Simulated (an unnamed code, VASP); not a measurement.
**One calculation of MgO, two programs**

```
Mg O
1.0
     0.00000    2.12684    2.12684
     2.12684    0.00000    2.12684
     2.12684    2.12684    0.00000
Mg O
1 1
Direct
  0.00000 0.00000 0.00000
  0.50000 0.50000 0.50000
```

Alike in both runs: functional PBE; k mesh 10 × 10 × 10; occupations gaussian, width 0.02 eV; no spin polarisation.

The unnamed code relaxed the structure, and its values are those at the end. VASP's run is a single point on that final structure, the one shown.

|  | VASP | unnamed code |
| --- | --- | --- |
| version | VASP 6.6.1 | unnamed code |
| potentials or method | VASP PAW PBE potentials, release 64 (Mg_sv, O) | scalar-relativistic, plane waves, PAW |
| plane-wave cutoff (eV) | 840 | 420 |
| valence electrons in the cell | 16 | 16 |

```tsv
	VASP	unnamed code	unnamed code less VASP
gap on the k mesh at the Fermi level (eV)	4.46	4.46	+0.003
least direct gap on the mesh (eV)	4.46	4.46	+0.003
pressure (GPa)	0.1	0.0	-0.04
```

The functional is the same, so the differences come from potentials, cutoffs and numerics.

How long it took:

- unnamed code: 7.7 s of wall time on 1 thread of an Arm Neoverse V2, started by `dft run input.yaml --threads 1 --pin off --max-ram 3072MiB --backend cpu --events-out ev --progress --plain --runs-dir out`.

Each run was timed once on a shared host, so it is rough. The unnamed code's time covers its whole relaxation, of 7 steps. The unnamed code was a development build.
